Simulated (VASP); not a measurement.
# SiO in VASP: notebook, part 2 of 2

VASP 6.6.1. The steps go on from the part before.

### Step 3. Single point, PBE+D3(BJ) (layers slid over each other)

The input, INCAR:

```
SYSTEM = SiO
PREC = Accurate
ENCUT = 520
EDIFF = 1E-6
ISMEAR = 0
SIGMA = 0.05
LREAL = .FALSE.
LASPH = .TRUE.
NELM = 120
ALGO = Normal
ISIF = 2
LWAVE = .FALSE.
LCHARG = .TRUE.
LDIPOL = .TRUE.
IDIPOL = 3
DIPOL = 0.5 0.5 0.402
GGA = PE
IVDW = 12
LELF = .TRUE.
LVHAR = .TRUE.
LVACPOTAV = .TRUE.
NBANDS = 30
GGA_COMPAT = .FALSE.
NELMDL = -8
```

The input, KPOINTS:

```
regular mesh
0
G
  6 10 1
  0 0 0
```

The input, POSCAR:

```
SiO
1.0
    4.4348218690      0.0000000000      0.0000000000
    0.0000000000      2.6747403133      0.0000000000
    0.0000000000      0.0000000000     21.7143829628
Si O
4 4
Direct
    0.1679831653      0.2500000000      0.3042771923
    0.6679831653      0.7500000000      0.2072359140
    1.4179831653      1.2500000000      0.5970412784
    0.9179831653      0.7500000000      0.5000000000
    0.3920168347      0.7500000000      0.2699174903
   -0.1079831653      0.2500000000      0.2415956160
    1.1939494959      0.7500000000      0.5626815763
    1.6939494959      1.2500000000      0.5343597020
```

Potentials or basis: VASP PAW PBE potentials, release 64 (Si, O).

On the command line:

```bash
cat potpaw_PBE.64/Si/POTCAR potpaw_PBE.64/O/POTCAR > POTCAR
mpirun -np 1 vasp_std > vasp.out
```

OUTCAR:

```text
SYSTEM = SiO
   PREC = Accurate
   ENCUT = 520
   EDIFF = 1E-6
   ISMEAR = 0
   LREAL = .FALSE.
   LASPH = .TRUE.
   NELM = 120
   ISIF = 2
   GGA = PE
   IVDW = 12
   NELMDL = -8
 IVDW          = 12

 ion  position               nearest neighbor table
   1  0.168  0.250  0.304-   5 1.83   5 1.83   6 1.83
   2  0.668  0.750  0.207-   6 1.83   6 1.83   5 1.83
   3  0.418  0.250  0.597-   7 1.83   7 1.83   8 1.83
   4  0.918  0.750  0.500-   8 1.83   8 1.83   7 1.83
   5  0.392  0.750  0.270-   1 1.83   1 1.83   2 1.83
   6  0.892  0.250  0.242-   2 1.83   2 1.83   1 1.83
   7  0.194  0.750  0.563-   3 1.83   3 1.83   4 1.83
   8  0.694  0.250  0.534-   4 1.83   4 1.83   3 1.83

  LATTYP: Found a simple orthorhombic cell.
 ALAT       =     2.6747403133
 B/A-ratio  =     1.6580382951
 C/A-ratio  =     8.1183144602

  Lattice vectors:

 A1 = (   0.0000000000,  -2.6747403133,   0.0000000000)
 A2 = (   4.4348218690,   0.0000000000,   0.0000000000)
 A3 = (   0.0000000000,   0.0000000000,  21.7143829628)

Analysis of symmetry for initial positions (statically):
=====================================================================
 Subroutine PRICEL returns:
 Original cell was already a primitive cell.

 Routine SETGRP: Setting up the symmetry group for a
 simple orthorhombic supercell.

 Subroutine GETGRP returns: Found  4 space group operations
 (whereof  1 operations were pure point group operations)
 out of a pool of  8 trial point group operations.

The static configuration has the point symmetry C_1 .
 The point group associated with its full space group is C_2h.

Analysis of symmetry for dynamics (positions and initial velocities):
=====================================================================
 Subroutine PRICEL returns:
 Original cell was already a primitive cell.

 Routine SETGRP: Setting up the symmetry group for a
 simple orthorhombic supercell.

 Subroutine GETGRP returns: Found  4 space group operations
 (whereof  1 operations were pure point group operations)
 out of a pool of  8 trial point group operations.

The dynamic configuration has the point symmetry C_1 .
 The point group associated with its full space group is C_2h.

 Subroutine INISYM returns: Found  4 space group operations
 (whereof  1 operations are pure point group operations),
 and found     1 'primitive' translations

----------------------------------------------------------------------------------------

                                     Primitive cell

  volume of cell :     257.5759

  direct lattice vectors                    reciprocal lattice vectors
     4.434821869  0.000000000  0.000000000     0.225488200  0.000000000  0.000000000
     0.000000000  2.674740313  0.000000000     0.000000000  0.373868070  0.000000000
     0.000000000  0.000000000 21.714382963     0.000000000  0.000000000  0.046052425

  length of vectors
[... 53 lines left out ...]
  0.333333  0.000000  0.000000      2.000000
  0.500000  0.000000  0.000000      1.000000
  0.000000  0.100000  0.000000      2.000000
  0.166667  0.100000  0.000000      4.000000
[... 16 lines left out ...]
  0.333333  0.500000  0.000000      2.000000
  0.500000  0.500000  0.000000      1.000000
   k-points           NKPTS =     24   k-points in BZ     NKDIM =     24   number of bands    NBANDS=     30
   number of dos      NEDOS =    301   number of ions     NIONS =      8
   total plane-waves  NPLWV = 116640
   dimension x,y,z NGX =    36 NGY =   20 NGZ =  162
   dimension x,y,z NGXF=    72 NGYF=   40 NGZF=  324
   ions per type =               4   4
   NGX,Y,Z   is equivalent  to a cutoff of  13.50, 12.43, 12.40 a.u.
   NGXF,Y,Z  is equivalent  to a cutoff of  26.99, 24.86, 24.81 a.u.
 SYSTEM =  SiO
   PREC   = accura    normal or accurate (medium, high low for compatibility)
   ISTART =      0    job   : 0-new  1-cont  2-samecut
   ICHARG =      2    charge: 1-file 2-atom 10-const
   ISPIN  =      1    spin polarized calculation?
   LNONCOLLINEAR =      F non collinear calculations
   LSORBIT =      F    spin-orbit coupling
   LASPH  =      T    aspherical Exc in radial PAW
   ENCUT  =  520.0 eV  38.22 Ry    6.18 a.u.   8.25  4.97 40.37*2*pi/ulx,y,z
   NELM   =    120;   NELMIN=  2; NELMDL= -8     # of ELM steps
   EDIFF  = 0.1E-05   stopping-criterion for ELM
   LREAL  =      F    real-space projection
   EDIFFG = 0.1E-04   stopping-criterion for IOM
   NSW    =      0    number of steps for IOM
   IBRION =     -1    ionic relax: 0-MD 1-quasi-New 2-CG
   NFREE  =      0    steps in history (QN), initial steepest desc. (CG)
   ISIF   =      2    stress and relaxation
   ISYM   =      2    0-nonsym 1-usesym 2-fastsym
   POTIM  = 0.5000    time-step for ionic-motion
   TEBEG  =    0.0;   TEEND  =   0.0 temperature during run
   PSTRESS=    0.0 pullay stress
   NELECT =      40.0000    total number of electrons
   NUPDOWN=      -1.0000    fix difference up-down
   EMIN   =  10.00;   EMAX   =-10.00  energy-range for DOS
   EFERMI =   0.00;   METHOD = LEGACY
   ISMEAR =     0;   SIGMA  =   0.05  broadening in eV -4-tet -1-fermi 0-gaus
   EFERMI_NEDOS =   21; number of points for ismear=-14 and -15
   IALGO  =     38    algorithm
   IMIX   =      4    mixing-type and parameters
     AMIX     =   0.40;   BMIX     =  1.00
     AMIX_MAG =   1.60;   BMIX_MAG =  1.00
  volume/ion in A,a.u.               =      32.20       217.28
  Fermi-wavevector in a.u.,A,eV,Ry     =   0.879954  1.662871 10.535238  0.774318
  Thomas-Fermi vector in A             =   2.000248
   LORBIT       =      0    0 simple, 1 ext, 2 COOP (PROOUT), +10 PAW based schemes
   GGA     = PE    functional components
   LHFCALC =     F    Hartree Fock is set to
   AEXX    =    0.0000 exact exchange contribution
   IVDW    =    12    specifies the selected vdW correction
   LEPSILON=     F    determine dielectric tensor
   LRPA    =     F    only Hartree local field effects (RPA)
 non-spin polarized calculation
 Gauss-broadening in eV      SIGMA  =   0.05
  energy-cutoff  :      520.00
  volume of cell :      257.58
 maximum number of plane-waves:      7002
 NGX is ok and might be reduce to    36
   NGX = 17   NGY =  9   NGZ = 81

 dipolmoment           0.000000      0.000000      0.000026 electrons x Angstroem

 number of electron      39.9999983 magnetization

 dipolmoment           0.000000      0.000000     -0.000003 electrons x Angstroem

 Free energy of the ion-electron system (eV)
  ---------------------------------------------------
  ext. energy  EPLUGINS =         0.00000000
  ---------------------------------------------------
  free energy    TOTEN  =       -52.16379853 eV

  energy without entropy =      -52.16379853  energy(sigma->0) =      -52.16379853

 E-fermi :  -0.5170     XC(G=0):  -4.9968

 val. band max:       -0.7953962339   @ k =   0.0000   0.4000   0.0000
 cond. band min:       0.6511442773   @ k =   0.0000   0.5000   0.0000
 fundamental gap:      1.4465405112
 Fermi energy:        -0.5170166096

 k-point     1 :       0.0000    0.0000    0.0000
  band No.  band energies     occupation
      1     -22.8879      2.00000
      2     -22.8877      2.00000
      3     -21.1046      2.00000
      4     -21.1045      2.00000
      5     -12.1080      2.00000
      6     -12.0990      2.00000
[... 781 lines left out ...]
     29       6.7918      0.00000
     30       6.7918      0.00000

------------------------ aborting loop because EDIFF is reached ----------------------------------------

 Edisp (eV)   -1.05117

 E8    (eV) :    -0.3970

  FORCE on cell =-STRESS in cart. coord.  units (eV):
  Direction    XX          YY          ZZ          XY          YZ          ZX
  --------------------------------------------------------------------------------------
  -------------------------------------------------------------------------------------
  Total      -0.10723     0.03911    -0.27330     0.00000     0.00000    -0.04471
  in kB      -0.66698     0.24329    -1.69997     0.00000     0.00000    -0.27809
  external pressure =       -0.71 kB  Pullay stress =        0.00 kB

 VOLUME and BASIS-vectors are now :
 -----------------------------------------------------------------------------
  energy-cutoff  :      520.00
  volume of cell :      257.58
      direct lattice vectors                 reciprocal lattice vectors
     4.434821869  0.000000000  0.000000000     0.225488200  0.000000000  0.000000000
     0.000000000  2.674740313  0.000000000     0.000000000  0.373868070  0.000000000
     0.000000000  0.000000000 21.714382963     0.000000000  0.000000000  0.046052425

 POSITION                                       TOTAL-FORCE (eV/Angst)
 -----------------------------------------------------------------------------------
      0.74498      0.66869      6.60719        -0.009434     -0.000000      0.043157
      2.96239      2.00606      4.50000         0.001023      0.000000      0.001614
      1.85368      0.66869     12.96438        -0.001023     -0.000000     -0.001614
      4.07109      2.00606     10.85719         0.009434      0.000000     -0.043157
      1.73852      2.00606      5.86109         0.019400      0.000000     -0.011183
      3.95594      0.66869      5.24610        -0.004228      0.000000      0.002843
      0.86013      2.00606     12.21828         0.004228      0.000000     -0.002843
      3.07754      0.66869     11.60329        -0.019400      0.000000      0.011183
 -----------------------------------------------------------------------------------
    total drift:                               -0.000050      0.000000     -0.000164

  FREE ENERGIE OF THE ION-ELECTRON SYSTEM (eV)
  ---------------------------------------------------
  free  energy   TOTEN  =       -53.2149657658 eV

  energy  without entropy=      -53.2149657658  energy(sigma->0) =      -53.21496577

 vacuum level on the upper side and lower side of the slab         4.678         4.678
```

Wall time 7.8 min (1 thread of Intel Xeon 8259CL, shared host); peak memory 0.41 GiB.

Results:

* Free energy: -53.2150 eV
* Largest force: 0.044 eV/Å
* Band gap on the k mesh: 1.45 eV
* Dispersion energy per atom: -0.131 eV

Forces on the atoms (eV/Å):
```
Si  -0.009  0.000  0.043
Si   0.001  0.000  0.002
Si  -0.001  0.000 -0.002
Si   0.009  0.000 -0.043
O    0.019  0.000 -0.011
O   -0.004  0.000  0.003
O    0.004  0.000 -0.003
O   -0.019  0.000  0.011
```

Levels at points of the mesh, in eV from the valence-band top:
```csv
k point,band 17,band 18,band 19,band 20,band 21,band 22,band 23,band 24
"(0.00, 0.00, 0.00)",-3.24,-3.13,-1.34,-0.90,2.68,2.68,3.64,4.22
"(0.50, 0.00, 0.00)",-2.72,-2.47,-2.45,-2.21,2.30,2.75,2.84,3.33
"(0.00, 0.50, 0.00)",-0.05,-0.05,0.00,0.00,1.45,1.45,1.47,1.47
"(0.50, 0.50, 0.00)",-0.35,-0.35,-0.25,-0.25,1.94,1.94,2.14,2.14
```

Caveat: the cell differs from its parent crystal (layers slid over each other).

### Step 4. Single point, PBE+D3(BJ)

The input, INCAR:

```
SYSTEM = SiO
ALGO     = Normal         ! electronic algorithm
DIPOL    = 0.5 0.5 0.402
EDIFF    = 1E-6           ! SCF threshold, eV
ENCUT    = 520            ! plane-wave cutoff, eV
GGA      = PE             ! functional
GGA_COMPAT= .FALSE.      
IDIPOL   = 3            
ISIF     = 2              ! what is computed and relaxed
ISMEAR   = 0              ! smearing method
IVDW     = 12             ! dispersion correction
LASPH    = .TRUE.         ! aspherical terms in the spheres
LCHARG   = .FALSE.        ! write CHGCAR
LDIPOL   = .TRUE.       
LREAL    = .FALSE.        ! projectors in reciprocal space
LWAVE    = .FALSE.        ! write WAVECAR
NBANDS   = 30             ! bands
NELM     = 120            ! most SCF steps
NELMDL   = -8           
PREC     = Accurate       ! precision mode
SIGMA    = 0.05           ! smearing width, eV
```

The input, KPOINTS:

```
k-points
0
G
  6 10 1
  0 0 0
```

The input, POSCAR:

```
SiO
1.0
    4.4348218690      0.0000000000      0.0000000000
    0.0000000000      2.6747403133      0.0000000000
    0.0000000000      0.0000000000     21.7143829628
Si O
4 4
Direct
    0.1679831653      0.2500000000      0.3042771923
    0.6679831653      0.7500000000      0.2072359140
    0.6679831653      1.2500000000      0.5970412784
    0.1679831653      0.7500000000      0.5000000000
    0.3920168347      0.7500000000      0.2699174903
   -0.1079831653      0.2500000000      0.2415956160
    0.4439494959      0.7500000000      0.5626815763
    0.9439494959      1.2500000000      0.5343597020
```

Potentials or basis: VASP PAW PBE potentials, release 64 (Si, O).

On the command line:

```bash
cat potpaw_PBE.64/Si/POTCAR potpaw_PBE.64/O/POTCAR > POTCAR
mpirun -np 1 vasp_std > vasp.out
```

OUTCAR:

```text
SYSTEM = SiO
   EDIFF = 1E-6
   ENCUT = 520
   GGA = PE
   ISIF = 2
   ISMEAR = 0
   IVDW = 12
   LASPH = .TRUE.
   LREAL = .FALSE.
   NELM = 120
   NELMDL = -8
   PREC = Accurate
 IVDW          = 12

 ion  position               nearest neighbor table
   1  0.168  0.250  0.304-   5 1.83   5 1.83   6 1.83
   2  0.668  0.750  0.207-   6 1.83   6 1.83   5 1.83
   3  0.668  0.250  0.597-   7 1.83   7 1.83   8 1.83
   4  0.168  0.750  0.500-   8 1.83   8 1.83   7 1.83
   5  0.392  0.750  0.270-   1 1.83   1 1.83   2 1.83
   6  0.892  0.250  0.242-   2 1.83   2 1.83   1 1.83
[... 1017 lines left out ...]
  Total      -0.10080    -0.03618    -0.34606     0.00000     0.00000     0.06795
  in kB      -0.62702    -0.22507    -2.15258     0.00000     0.00000     0.42265
  external pressure =       -1.00 kB  Pullay stress =        0.00 kB

 VOLUME and BASIS-vectors are now :
 -----------------------------------------------------------------------------
  energy-cutoff  :      520.00
  volume of cell :      257.58
      direct lattice vectors                 reciprocal lattice vectors
     4.434821869  0.000000000  0.000000000     0.225488200  0.000000000  0.000000000
     0.000000000  2.674740313  0.000000000     0.000000000  0.373868070  0.000000000
     0.000000000  0.000000000 21.714382963     0.000000000  0.000000000  0.046052425

 POSITION                                       TOTAL-FORCE (eV/Angst)
 -----------------------------------------------------------------------------------
      0.74498      0.66869      6.60719        -0.031491     -0.000000      0.048700
      2.96239      2.00606      4.50000         0.011861     -0.000000      0.003748
      2.96239      0.66869     12.96438        -0.011861     -0.000000     -0.003748
      0.74498      2.00606     10.85719         0.031491     -0.000000     -0.048700
      1.73852      2.00606      5.86109         0.006792     -0.000000      0.017362
      3.95594      0.66869      5.24610        -0.009859     -0.000000     -0.016199
      1.96884      2.00606     12.21828         0.009859     -0.000000      0.016199
      4.18625      0.66869     11.60329        -0.006792      0.000000     -0.017362
 -----------------------------------------------------------------------------------
    total drift:                               -0.000049      0.000000     -0.000144

  FREE ENERGIE OF THE ION-ELECTRON SYSTEM (eV)
  ---------------------------------------------------
  free  energy   TOTEN  =       -53.2271041884 eV

  energy  without entropy=      -53.2271041884  energy(sigma->0) =      -53.22710419

 vacuum level on the upper side and lower side of the slab         4.601         4.602
```

OSZICAR:

```text
N       E                     dE             d eps       ncg     rms          rms(c)
DAV:   1     0.313164080581E+03    0.31316E+03   -0.16491E+04  1440   0.107E+03
DAV:   2    -0.903971247446E+01   -0.32220E+03   -0.30795E+03  1956   0.244E+02
DAV:   3    -0.558585347566E+02   -0.46819E+02   -0.46420E+02  1794   0.103E+02
[... 17 lines left out ...]
DAV:  21    -0.521751056564E+02   -0.17584E-04   -0.53307E-07  1298   0.380E-03    0.531E-04
DAV:  22    -0.521751132995E+02   -0.76431E-05   -0.23314E-07  1300   0.183E-03    0.513E-04
DAV:  23    -0.521751151251E+02   -0.18256E-05   -0.46528E-08  1290   0.163E-03    0.188E-04
DAV:  24    -0.521751162008E+02   -0.10757E-05   -0.42513E-08  1188   0.925E-04    0.254E-04
DAV:  25    -0.521751163409E+02   -0.14006E-06   -0.57997E-09  1260   0.503E-04
   1 F= -.53227104E+02 E0= -.53227104E+02  d E =-.206633E-13
```

stdout:

```text
POSCAR found type information on POSCAR SiO
 POSCAR found :  2 types and       8 ions
 scaLAPACK will be used
 LDA part: xc-table for (Slater+PW92), standard interpolation
 POSCAR, INCAR and KPOINTS ok, starting setup
 FFT: planning ... GRIDC
 FFT: planning ... GRID_SOFT
 FFT: planning ... GRID
 WAVECAR not read
 entering main loop
```

It took 8.2 min on 1 thread of Intel Xeon 8259CL, shared host; peak memory 0.41 GiB.

What came out:

| Property | Result |
| --- | --- |
| Free energy | -53.2271 eV |
| Largest force | 0.058 eV/Å |
| Band gap on the k mesh | 1.43 eV (least direct gap 1.44 eV) |
| Dispersion energy per atom | -0.131 eV |

Forces in eV/Å, atoms in the order of the input:
```
Si  -0.031  0.000  0.049
Si   0.012  0.000  0.004
Si  -0.012  0.000 -0.004
Si   0.031  0.000 -0.049
O    0.007  0.000  0.017
O   -0.010  0.000 -0.016
O    0.010  0.000  0.016
O   -0.007  0.000 -0.017
```

### Step 5. The runs side by side

```csv
cell,gap on the mesh (eV),largest force (eV/Å)
"as given, atomic positions A",1.44,0.07
"as given, atomic positions B",1.45,0.04
"as given, atomic positions C",1.43,0.06
```

Alike in all rows: task single point; level PBE+D3(BJ); potentials or basis VASP PAW PBE potentials, release 64 (Si, O); no spin polarisation; k mesh 6 × 10 × 1; cutoff (eV) 520; smearing gaussian 0.05 eV.

Total energies depend on the potentials used, so only differences within one code and one set of settings carry meaning.
